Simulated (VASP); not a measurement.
Input of a VASP 6.6.1 run:

The input INCAR:

```
  PREC = Accurate
  ENCUT = 400
  EDIFF = 1E-6
  ISMEAR = 0
  SIGMA = 0.02
  LREAL = False
  LASPH = True
  NELM = 120
  ALGO = Normal
  ISIF = 2
  LWAVE = False
  LCHARG = False
  LDIPOL = True
  IDIPOL = 3
  DIPOL = 0.5 0.5 0.500
  GGA = PE
  IVDW = 12
  ISYM = 0
  NBANDS = 11
  GGA_COMPAT = False
  NELMDL = -8
```

File KPOINTS:

```
Automatic mesh
0
Gamma
  9 9 1
```

The input POSCAR:

```
AlAs
1.0
    4.0381638297      0.0000000000      0.0000000000
   -2.0190819148      3.4971524611      0.0000000000
    0.0000000000      0.0000000000     28.0000000000
Al As
1 1
Direct
    0.3333333333      0.6666666667      0.5081899766
    0.6666666667      0.3333333333      0.4918100234
```

Potentials or basis: VASP PAW PBE potentials, release 64 (Al, As).

The run is started by

```bash
$ cat potpaw_PBE.64/Al/POTCAR potpaw_PBE.64/As/POTCAR > POTCAR
$ mpirun -np 1 vasp_std > vasp.out
```

Question: What does it give for the largest force?

Answer: 0.003 eV/Å.

Question: Predict the band gap on the k mesh.

Answer: 1.80 eV (least direct gap 2.15 eV).

Question: Estimate the dispersion energy per atom.

Answer: -0.132 eV.

Forces on the atoms (eV/Å):
```
Al   0.000  0.000  0.003
As   0.000  0.000 -0.003
```

Run time: the PBE+D3(BJ) single point behind this (2 atoms in its input) took 4.8 min on one MPI rank of Intel Xeon 8481C. The host was shared, so the time is rough.
